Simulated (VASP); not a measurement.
# CuSi16 (a cell with a defect) in VASP: notebook

The runs below take CuSi16 (a cell with a defect) through single point, with PBE.

All numbers are computed with VASP 6.6.1; they aren't measurements. Logs are shortened: lines on timing, memory, paths and dates and some standing lists are left out, and cuts for length are marked.

### Step 1. The cell of the first run

The cell holds a defect, 17 atoms: a = 7.679 Å, b = 7.679 Å, c = 7.679 Å, α = 60.00°, β = 60.00°, γ = 60.00°.

### Step 2. Single point, PBE

File INCAR:

```
SYSTEM = CuSi16
PREC = Accurate
ENCUT = 520
EDIFF = 1E-6
ISMEAR = 0
SIGMA = 0.02
LREAL = .False.
LASPH = .True.
NELM = 120
ALGO = Normal
ISIF = 2
LWAVE = .False.
LCHARG = .True.
GGA = PE
LELF = .True.
LVHAR = .True.
NELECT = 74.0
NBANDS = 52
GGA_COMPAT = .False.
```

File KPOINTS:

```
regular mesh
0
Gamma
  1 1 1
  0 0 0
```

File POSCAR:

```
CuSi16
1.0
    0.0000000000      5.4300000000      5.4300000000
    5.4300000000      0.0000000000      5.4300000000
    5.4300000000      5.4300000000      0.0000000000
Si Cu
16 1
Direct
   -0.0042260589     -0.0043310313     -0.0046627072
    0.1202136280      0.1201546961      0.1198569061
   -0.0029453039     -0.0029460405      0.4917412523
    0.1188933702      0.1190401473      0.6223819521
   -0.0031185083      0.4920516575     -0.0031350829
    0.1185844383      0.6227264273      0.1189553407
    0.0043407919      0.4948787293      0.4947093002
    0.1327997238      0.6247726519      0.6245680479
    0.4921147330     -0.0031661142     -0.0031876611
    0.6228368324      0.1185889503      0.1188114180
    0.4947217311      0.0047458564      0.4945368324
    0.6247680479      0.1329021179      0.6244934622
    0.4943283610      0.4943145488      0.0055139963
    0.6245599448      0.6244958564      0.1331021179
    0.5126358195      0.5126947514      0.5127636280
    0.6360062615      0.6364011050      0.6371259669
    0.3883696133      0.3888066298      0.3899099448
```

Potentials or basis: VASP PAW PBE potentials, release 64 (Si, Cu).

Run with:

```console
> cat potpaw_PBE.64/Si/POTCAR potpaw_PBE.64/Cu/POTCAR > POTCAR
> mpirun -np 1 vasp_gam > vasp.out
```

OUTCAR:

```text
SYSTEM = CuSi16
   PREC = Accurate
   ENCUT = 520
   EDIFF = 1E-6
   ISMEAR = 0
   LREAL = .False.
   LASPH = .True.
   NELM = 120
   ISIF = 2
   GGA = PE
   NELECT = 74.0

 ion  position               nearest neighbor table
   1  0.996  0.996  0.995-  10 2.34   6 2.34   4 2.34   2 2.34
   2  0.120  0.120  0.120-   3 2.33   5 2.33   9 2.33   1 2.34
   3  0.997  0.997  0.492-   2 2.33   8 2.34  12 2.34   4 2.35
   4  0.119  0.119  0.622-   1 2.34   3 2.35  11 2.36   7 2.36  17 2.94
   5  0.997  0.492  0.997-   2 2.33   8 2.34  14 2.34   6 2.35
   6  0.119  0.623  0.119-   1 2.34   5 2.35   7 2.36  13 2.36  17 2.95
   7  0.004  0.495  0.495-  16 2.32   6 2.36   4 2.36  17 2.43   8 2.43
   8  0.133  0.625  0.625-   3 2.34   5 2.34  15 2.39   7 2.43  17 2.56
   9  0.492  0.997  0.997-   2 2.33  12 2.34  14 2.34  10 2.35
  10  0.623  0.119  0.119-   1 2.34   9 2.35  11 2.36  13 2.36  17 2.95
  11  0.495  0.005  0.495-  16 2.32  10 2.36   4 2.36  17 2.43  12 2.43
  12  0.625  0.133  0.624-   3 2.34   9 2.34  15 2.39  11 2.43  17 2.56
  13  0.494  0.494  0.006-  16 2.32  10 2.36   6 2.36  17 2.43  14 2.43
  14  0.625  0.624  0.133-   5 2.34   9 2.34  15 2.39  13 2.43  17 2.57
  15  0.513  0.513  0.513-  17 2.33  16 2.33  14 2.39  12 2.39   8 2.39
  16  0.636  0.636  0.637-   7 2.32  11 2.32  13 2.32  15 2.33
  17  0.388  0.389  0.390-  15 2.33   7 2.43  11 2.43  13 2.43   8 2.56  12 2.56  14 2.57   4 2.94
                             6 2.95  10 2.95

  LATTYP: Found a face centered cubic cell.
 ALAT       =    10.8600000000

  Lattice vectors:

 A1 = (   0.0000000000,   5.4300000000,   5.4300000000)
 A2 = (   5.4300000000,   0.0000000000,   5.4300000000)
 A3 = (   5.4300000000,   5.4300000000,   0.0000000000)

Analysis of symmetry for initial positions (statically):
=====================================================================
 Subroutine PRICEL returns:
 Original cell was already a primitive cell.

 Routine SETGRP: Setting up the symmetry group for a
 face centered cubic supercell.

 Subroutine GETGRP returns: Found  1 space group operations
 (whereof  1 operations were pure point group operations)
 out of a pool of 48 trial point group operations.

The static configuration has the point symmetry C_1 .

Analysis of symmetry for dynamics (positions and initial velocities):
=====================================================================
 Subroutine PRICEL returns:
 Original cell was already a primitive cell.

 Routine SETGRP: Setting up the symmetry group for a
 face centered cubic supercell.

 Subroutine GETGRP returns: Found  1 space group operations
 (whereof  1 operations were pure point group operations)
 out of a pool of 48 trial point group operations.

The dynamic configuration has the point symmetry C_1 .

 Subroutine INISYM returns: Found  1 space group operations
 (whereof  1 operations are pure point group operations),
 and found     1 'primitive' translations

----------------------------------------------------------------------------------------

                                     Primitive cell

  volume of cell :     320.2060

  direct lattice vectors                    reciprocal lattice vectors
     0.000000000  5.430000000  5.430000000    -0.092081031  0.092081031  0.092081031
     5.430000000  0.000000000  5.430000000     0.092081031 -0.092081031  0.092081031
     5.430000000  5.430000000  0.000000000     0.092081031  0.092081031 -0.092081031

  length of vectors
     7.679179644  7.679179644  7.679179644     0.159489025  0.159489025  0.159489025

  position of ions in fractional coordinates (direct lattice)
     0.995773941  0.995668969  0.995337293
     0.120213628  0.120154696  0.119856906
     0.997054696  0.997053960  0.491741252
     0.118893370  0.119040147  0.622381952
     0.996881492  0.492051657  0.996864917
     0.118584438  0.622726427  0.118955341
[... 9 lines left out ...]
     0.636006262  0.636401105  0.637125967
     0.388369613  0.388806630  0.389909945

  ion indices of the primitive-cell ions
   primitive index   ion index
                 1           1
                 2           2
                 3           3
                 4           4
                 5           5
                 6           6
[... 9 lines left out ...]
                16          16
                17          17

----------------------------------------------------------------------------------------

 KPOINTS: regular mesh

Automatic generation of k-mesh.
 Grid dimensions read from file:
 generate k-points for:    1    1    1

 Generating k-lattice:

  Cartesian coordinates                     Fractional coordinates (reciprocal lattice)
    -0.092081031  0.092081031  0.092081031     1.000000000  0.000000000  0.000000000
     0.092081031 -0.092081031  0.092081031     0.000000000  1.000000000  0.000000000
     0.092081031  0.092081031 -0.092081031     0.000000000  0.000000000  1.000000000

  Length of vectors
     0.159489025  0.159489025  0.159489025

  Shift w.r.t. Gamma in fractional coordinates (k-lattice)
     0.000000000  0.000000000  0.000000000

 Subroutine IBZKPT returns following result:
 ===========================================

 Found      1 irreducible k-points:

 Following reciprocal coordinates:
            Coordinates               Weight
  0.000000  0.000000  0.000000      1.000000
   k-points           NKPTS =      1   k-points in BZ     NKDIM =      1   number of bands    NBANDS=     52
   number of dos      NEDOS =    301   number of ions     NIONS =     17
   total plane-waves  NPLWV = 216000
   dimension x,y,z NGX =    60 NGY =   60 NGZ =   60
   dimension x,y,z NGXF=   120 NGYF=  120 NGZF=  120
   ions per type =              16   1
   NGX,Y,Z   is equivalent  to a cutoff of  12.99, 12.99, 12.99 a.u.
   NGXF,Y,Z  is equivalent  to a cutoff of  25.98, 25.98, 25.98 a.u.
 SYSTEM =  CuSi16
   PREC   = accura    normal or accurate (medium, high low for compatibility)
   ISTART =      0    job   : 0-new  1-cont  2-samecut
   ICHARG =      2    charge: 1-file 2-atom 10-const
   ISPIN  =      1    spin polarized calculation?
   LNONCOLLINEAR =      F non collinear calculations
   LSORBIT =      F    spin-orbit coupling
   LASPH  =      T    aspherical Exc in radial PAW
   ENCUT  =  520.0 eV  38.22 Ry    6.18 a.u.  14.28 14.28 14.28*2*pi/ulx,y,z
   NELM   =    120;   NELMIN=  2; NELMDL= -5     # of ELM steps
   EDIFF  = 0.1E-05   stopping-criterion for ELM
   LREAL  =      F    real-space projection
   EDIFFG = 0.1E-04   stopping-criterion for IOM
   NSW    =      0    number of steps for IOM
   IBRION =     -1    ionic relax: 0-MD 1-quasi-New 2-CG
   NFREE  =      0    steps in history (QN), initial steepest desc. (CG)
   ISIF   =      2    stress and relaxation
   ISYM   =      2    0-nonsym 1-usesym 2-fastsym
   POTIM  = 0.5000    time-step for ionic-motion
   TEBEG  =    0.0;   TEEND  =   0.0 temperature during run
   PSTRESS=    0.0 pullay stress
   NELECT =      74.0000    total number of electrons
   NUPDOWN=      -1.0000    fix difference up-down
   EMIN   =  10.00;   EMAX   =-10.00  energy-range for DOS
   EFERMI =   0.00;   METHOD = LEGACY
   ISMEAR =     0;   SIGMA  =   0.02  broadening in eV -4-tet -1-fermi 0-gaus
   EFERMI_NEDOS =   21; number of points for ismear=-14 and -15
   IALGO  =     38    algorithm
   IMIX   =      4    mixing-type and parameters
     AMIX     =   0.40;   BMIX     =  1.00
     AMIX_MAG =   1.60;   BMIX_MAG =  1.00
  volume/ion in A,a.u.               =      18.84       127.11
  Fermi-wavevector in a.u.,A,eV,Ry     =   1.004636  1.898488 13.732283  1.009294
  Thomas-Fermi vector in A             =   2.137265
   LORBIT       =      0    0 simple, 1 ext, 2 COOP (PROOUT), +10 PAW based schemes
   GGA     = PE    functional components
   LHFCALC =     F    Hartree Fock is set to
   AEXX    =    0.0000 exact exchange contribution
   IVDW    =     0    specifies the selected vdW correction
   LEPSILON=     F    determine dielectric tensor
   LRPA    =     F    only Hartree local field effects (RPA)
 non-spin polarized calculation
 Gauss-broadening in eV      SIGMA  =   0.02
  energy-cutoff  :      520.00
  volume of cell :      320.21
 maximum number of plane-waves:      4305
 NGX is ok and might be reduce to    60

 number of electron      74.0000002 magnetization

 Free energy of the ion-electron system (eV)
  ---------------------------------------------------
  ext. energy  EPLUGINS =         0.00000000
  ---------------------------------------------------
  free energy    TOTEN  =       -76.16188691 eV

  energy without entropy =      -76.16188691  energy(sigma->0) =      -76.16188691

 E-fermi :   6.4983     XC(G=0):  -9.5053

 val. band max:        6.4031322325   @ k =   0.0000   0.0000   0.0000
 cond. band min:       6.5904550951   @ k =   0.0000   0.0000   0.0000
 fundamental gap:      0.1873228626
 Fermi energy:         6.4983071581

 k-point     1 :       0.0000    0.0000    0.0000
  band No.  band energies     occupation
      1      -5.7560      2.00000
      2      -3.4295      2.00000
      3      -3.3370      2.00000
      4      -3.3360      2.00000
      5      -3.3148      2.00000
      6      -1.8717      2.00000
[... 41 lines left out ...]
     48       8.5856      0.00000
     49       8.8696      0.00000
 [bands above 49 left out]

------------------------ aborting loop because EDIFF is reached ----------------------------------------

  FORCE on cell =-STRESS in cart. coord.  units (eV):
  Direction    XX          YY          ZZ          XY          YZ          ZX
  --------------------------------------------------------------------------------------
  -------------------------------------------------------------------------------------
  Total       10.2245015     10.2336031     10.2393503      0.4776525      0.5171065      0.5034681
  in kB       51.1591408     51.2046813     51.2334380      2.3899737      2.5873854      2.5191442
  external PRESSURE =      51.1990867 kB  Pullay stress =       0.0000000 kB

 VOLUME and BASIS-vectors are now :
 -----------------------------------------------------------------------------
  energy-cutoff  :      520.00
  volume of cell :      320.21
      direct lattice vectors                 reciprocal lattice vectors
     0.000000000  5.430000000  5.430000000    -0.092081031  0.092081031  0.092081031
     5.430000000  0.000000000  5.430000000     0.092081031 -0.092081031  0.092081031
     5.430000000  5.430000000  0.000000000     0.092081031  0.092081031 -0.092081031

 POSITION                                       TOTAL-FORCE (eV/Angst)
 -----------------------------------------------------------------------------------
     10.81116     10.81173     10.81354        -0.606637     -0.606339     -0.605001
      1.30326      1.30358      1.30520         0.321643      0.324203      0.328001
      8.08416      8.08416     10.82801        -0.131761     -0.134042     -0.927186
      4.02592      4.02513      1.29198         0.404666      0.404321      0.190365
      8.08482     10.82604      8.08491        -0.128772     -0.927600     -0.133568
      4.02733      1.28984      4.02532         0.409458      0.194156      0.409411
[... 9 lines left out ...]
      6.91525      6.91311      6.90917         0.808744      0.809015      0.806630
      4.22843      4.22606      4.22007         0.187023      0.186436      0.187158
 -----------------------------------------------------------------------------------
    total drift:                                0.000155      0.000231      0.000409

  FREE ENERGIE OF THE ION-ELECTRON SYSTEM (eV)
  ---------------------------------------------------
  free  energy   TOTEN  =       -76.1618869135 eV

  energy  without entropy=      -76.1618869135  energy(sigma->0) =      -76.16188691
```

Wall time 48 s (1 thread of Intel Xeon 8481C, shared host); peak memory 0.47 GiB.

Results:

| Property | Result |
| --- | --- |
| Free energy | -76.1619 eV |
| Largest force | 1.400 eV/Å |

Forces in eV/Å, atoms in the order of the input:
```
Si  -0.607 -0.606 -0.605
Si   0.322  0.324  0.328
Si  -0.132 -0.134 -0.927
Si   0.405  0.404  0.190
Si  -0.129 -0.928 -0.134
Si   0.409  0.194  0.409
Si  -1.258 -0.128 -0.134
Si   0.295  0.633  0.634
Si  -0.928 -0.129 -0.132
Si   0.195  0.411  0.412
Si  -0.127 -1.260 -0.136
Si   0.631  0.296  0.632
Si  -0.130 -0.132 -1.262
Si   0.628  0.628  0.297
Si  -0.571 -0.569 -0.568
Si   0.809  0.809  0.807
Cu   0.187  0.186  0.187
```

Levels at points of the mesh, in eV from the Fermi level:
```
           k point  band 33  band 34  band 35  band 36  band 37  band 38  band 39  band 40  band 41  band 42
(0.00, 0.00, 0.00)    -0.87    -0.87    -0.61    -0.10    -0.10     0.09     0.57     0.57     0.62     0.62
```

Caveat: the k points lie up to 1.00 Å⁻¹ apart, too coarse for converged energies, forces and pressures; the cell carries a net charge on a neutralising background, which shifts energy and pressure; the cell is charged against a uniform background, so pressure and absolute levels hang on convention.

### Step 3. Single point, PBE

File INCAR:

```
SYSTEM = CuSi16
ALGO     = Normal         ! electronic algorithm
EDIFF    = 1E-6           ! SCF threshold, eV
ENCUT    = 520            ! plane-wave cutoff, eV
GGA      = PE             ! functional
GGA_COMPAT= .FALSE.      
ISIF     = 2              ! what is computed and relaxed
ISMEAR   = 0              ! smearing method
LASPH    = .TRUE.         ! aspherical terms in the spheres
LCHARG   = .FALSE.        ! write CHGCAR
LREAL    = .FALSE.        ! projectors in reciprocal space
LWAVE    = .FALSE.        ! write WAVECAR
NBANDS   = 52             ! bands
NELECT   = 74.0         
NELM     = 120            ! most SCF steps
PREC     = Accurate       ! precision mode
SIGMA    = 0.02           ! smearing width, eV
```

File KPOINTS:

```
k-points
0
G
  2 2 2
  0 0 0
```

POSCAR is that of step 2.

Potentials or basis: VASP PAW PBE potentials, release 64 (Si, Cu).

Run with:

```console
> cat potpaw_PBE.64/Si/POTCAR potpaw_PBE.64/Cu/POTCAR > POTCAR
> mpirun -np 1 vasp_std > vasp.out
```

It took 4.3 min on 1 thread of Intel Xeon 8481C, shared host; peak memory 0.54 GiB.

It converged, with:

| Item | Value |
| --- | --- |
| Free energy | -94.2137 eV |
| Largest force | 0.020 eV/Å |

Forces in eV/Å, atoms in the order of the input:
```
Si   0.000 -0.001 -0.001
Si  -0.002 -0.001 -0.001
Si   0.002  0.001  0.002
Si   0.002  0.001  0.001
Si   0.003  0.001  0.002
Si   0.001  0.002  0.000
Si   0.007 -0.001 -0.001
Si   0.004 -0.003 -0.005
Si   0.001  0.004  0.003
Si   0.003  0.000  0.000
Si  -0.003  0.008 -0.002
Si  -0.002  0.003 -0.006
Si  -0.006 -0.005  0.010
Si  -0.003 -0.004  0.003
Si   0.009  0.009  0.009
Si  -0.004 -0.003 -0.002
Cu  -0.011 -0.012 -0.012
```

Levels at points of the mesh, in eV from the Fermi level:
| k point | band 34 | band 35 | band 36 | band 37 | band 38 | band 39 | band 40 | band 41 |
| --- | --- | --- | --- | --- | --- | --- | --- | --- |
| (0.00, 0.00, 0.00) | -0.79 | -0.55 | -0.09 | -0.09 | 0.28 | 0.71 | 0.71 | 0.73 |
| (0.50, 0.00, 0.00) | -0.80 | -0.74 | -0.66 | -0.58 | 0.68 | 1.19 | 1.38 | 1.43 |
| (0.00, 0.50, 0.00) | -0.80 | -0.74 | -0.66 | -0.58 | 0.68 | 1.19 | 1.38 | 1.42 |
| (0.00, 0.00, 0.50) | -0.80 | -0.74 | -0.66 | -0.57 | 0.68 | 1.18 | 1.38 | 1.42 |
| (0.50, 0.50, 0.50) | -0.82 | -0.82 | -0.63 | -0.62 | 0.52 | 1.36 | 1.43 | 1.43 |
| (0.50, 0.50, 0.00) | -1.42 | -1.34 | -1.31 | -0.86 | 0.77 | 1.16 | 2.12 | 2.17 |
| (0.00, 0.50, 0.50) | -1.42 | -1.34 | -1.31 | -0.86 | 0.77 | 1.16 | 2.12 | 2.17 |
| (0.50, 0.00, 0.50) | -1.42 | -1.34 | -1.31 | -0.86 | 0.77 | 1.16 | 2.12 | 2.17 |

Caveat: the k points lie up to 0.50 Å⁻¹ apart; the cell carries a net charge on a neutralising background, which shifts energy and pressure; the cell is charged against a uniform background, so pressure and absolute levels hang on convention.
